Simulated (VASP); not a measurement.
## Al14GeN16 (a cell with a defect): single point with PBE

System: Al14GeN16 (a cell with a defect).

```xyz
31
Lattice="6.2595 0.0000 0.0000 -3.1298 5.4209 0.0000 0.0000 0.0000 10.0348" Properties=species:S:1:pos:R:3 pbc="T T T"
Ge    0.8929    1.7219    3.4603
N     1.6111    0.8211    4.8582
N    -0.1419    1.8325    1.9386
N     1.6337    0.8292    9.4042
N     0.0196    1.7641    7.5725
N     0.2848    3.4597    4.1200
N    -1.6354    4.3583    1.7907
N     0.0383    3.6541    9.5059
N    -1.4587    4.4194    6.8903
N     4.5187    0.7566    4.2912
N     2.9451    1.9233    1.9849
N     4.6020    0.9184    9.5212
N     3.1853    1.7992    6.9426
N     3.2533    3.5906    4.4679
N     1.5652    4.5934    1.8416
N     3.1042    3.6312    9.3602
N     1.5910    4.5076    6.8838
Al    1.6076    0.8566    7.4315
Al    0.0250    1.7678    9.6900
Al   -0.0502    3.7214    2.2355
Al   -1.3953    4.3773    4.9411
Al    0.0650    3.5843    7.5733
Al   -1.5778    4.5082   10.0238
Al    4.5029    0.9489    2.4598
Al    3.2413    1.7616    5.0384
Al    4.6897    0.8844    7.5656
Al    3.0408    1.8206   10.1056
Al    3.1133    3.6730    2.4610
Al    1.6626    4.5085    4.9234
Al    3.1729    3.5966    7.4566
Al    1.5814    4.5539   10.0131
```

- Program: VASP 6.6.1
- Task: single point
- Functional: PBE
- Potentials or basis: VASP PAW PBE potentials, release 64 (Ge_d, N, Al)
- Cutoff: 520 eV
- k mesh: 1 × 1 × 1
- Occupations: fermi-dirac, width 0.01 eV
- Spin: no spin polarisation
- Dipole correction: no
- Charge: -2
- Further INCAR settings: LREAL = Auto; ALGO = Normal; EDIFF = 1e-06; NBANDS = 89; NELECT = 138.0

```yaml
Largest_force: 0.058 eV/Å
```

Forces on the atoms (eV/Å):
```
Ge  -0.016 -0.036  0.007
N   -0.001  0.005 -0.022
N   -0.015  0.017  0.010
N   -0.001  0.004 -0.001
N   -0.009 -0.009 -0.008
N    0.001  0.001  0.000
N    0.023 -0.009  0.013
N    0.006  0.001  0.016
N    0.002 -0.003  0.004
N   -0.005 -0.011  0.023
N    0.014  0.015  0.005
N   -0.010 -0.008 -0.005
N   -0.003 -0.003 -0.008
N    0.008  0.001  0.001
N    0.005  0.001 -0.022
N   -0.003  0.005  0.007
N    0.001  0.006 -0.006
Al   0.006  0.004 -0.014
Al   0.005 -0.002 -0.004
Al  -0.037 -0.015 -0.041
Al  -0.014  0.019  0.003
Al   0.007 -0.001  0.013
Al   0.015 -0.008  0.020
Al   0.003  0.024 -0.025
Al   0.004  0.003  0.000
Al  -0.008  0.005  0.005
Al   0.000  0.004  0.016
Al   0.017 -0.011 -0.017
Al  -0.010  0.003  0.025
Al   0.011 -0.004  0.006
Al   0.002  0.003  0.000
```

Levels at points of the mesh, in eV from the Fermi level:
| k point | band 66 | band 67 | band 68 | band 69 | band 70 | band 71 | band 72 | band 73 |
| --- | --- | --- | --- | --- | --- | --- | --- | --- |
| (0.00, 0.00, 0.00) | -1.06 | -0.92 | -0.62 | -0.31 | 1.54 | 2.65 | 3.19 | 3.61 |

It used 94 s of CPU time on 1 thread of Intel Xeon 8481C, with other jobs on the host.

Caveat: the k points lie up to 1.16 Å⁻¹ apart, too coarse for converged energies, forces and pressures; the cell carries a net charge on a neutralising background, which shifts energy and pressure; the cell is charged against a uniform background, so pressure and absolute levels hang on convention.
